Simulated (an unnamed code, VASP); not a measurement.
# One calculation of InGa3AsP, two programs

```
In Ga P As
1.0
     6.42071    0.00000    0.00000
    -3.21035    5.56050    0.00000
     0.00000    0.00000    3.75473
In Ga P As
1 3 1 1
Cartesian
  3.2104 1.8535 0.0000
  1.6589 4.6648 1.8774
  -1.6589 4.6648 1.8774
  0.0000 1.7914 1.8774
  0.0000 0.0000 0.0000
  0.0000 3.7070 0.0000
```

Change from the starting cell: species swapped into the LaAlCuNi3 type (P-6m2, No. 187).

Alike in both runs: functional PBE; k mesh 6 × 6 × 10; occupations gaussian, width 0.1 eV; no spin polarisation.

The unnamed code relaxed the structure, and its values are those at the end. VASP's run is a single point on that final structure, the one shown.

```csv
,VASP,unnamed code
version,VASP 6.6.1,unnamed code
potentials or method,"VASP PAW PBE potentials, release 64 (In_d, Ga_d, P, As)","scalar-relativistic, plane waves, PAW"
plane-wave cutoff (eV),520,420
valence electrons in the cell,62,72
```

|  | VASP | unnamed code | unnamed code less VASP |
| --- | --- | --- | --- |
| gap on the k mesh at the Fermi level (eV) | none | none | - |
| pressure (GPa) | 0.0 | 0.0 | -0.04 |

A gap of «none» marks a metal or a gap that the smearing closes. VASP's potentials hold 62 valence electrons a cell and the unnamed code's 72, so a difference there can come from the potentials and not from the codes.

Cost of the runs:

- unnamed code: 254 s of wall time on 1 thread of an Intel Xeon at 2.5 GHz (Skylake/Cascade Lake), started by `dft run input.yaml --threads 1 --pin off --max-ram 2560MiB --backend cpu --events-out ev --progress --plain --runs-dir out`.

Each run was timed once on a shared host, so it is rough. The unnamed code's time covers its whole relaxation, of 5 steps. The unnamed code was a development build.
